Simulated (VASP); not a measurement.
Here is a VASP 6.6.1 calculation.

The input INCAR:

```
  PREC = Accurate
  ENCUT = 400
  EDIFF = 1E-6
  ISMEAR = -1
  SIGMA = 0.02
  LREAL = F
  LASPH = T
  NELM = 120
  ALGO = Normal
  ISIF = 2
  LWAVE = F
  LCHARG = T
  LDIPOL = T
  IDIPOL = 3
  DIPOL = 0.5 0.5 0.462
  GGA = PE
  LELF = T
  LVHAR = T
  LVACPOTAV = T
  NBANDS = 8
  GGA_COMPAT = F
  NELMDL = -8
```

File KPOINTS:

```
regular mesh
0
Gamma
  16 16 1
```

File POSCAR:

```
P
1.0
    2.2809283490      0.0000000000      0.0000000000
    0.0000000000      2.2809283490      0.0000000000
    0.0000000000      0.0000000000     23.8000000000
P
1
Direct
    0.0000000000      0.0000000000      0.4621848739
```

Potentials or basis: VASP PAW PBE potentials, release 64 (P).

Run with:

```sh
$ cat potpaw_PBE.64/P/POTCAR > POTCAR
$ mpirun -np 1 vasp_std > vasp.out
```

**Question.** Predict the band gap on the k mesh.

**Answer.** Zero (an odd number of electrons rules out a gap without spin polarisation).

Caveat: an odd number of electrons without spin polarisation forces a metal; a magnetic or distorted state may lie lower.

Cost: the PBE single point behind this needed 27 s of wall time on one MPI rank of Intel Xeon (Emerald Rapids). The host was shared with other jobs.
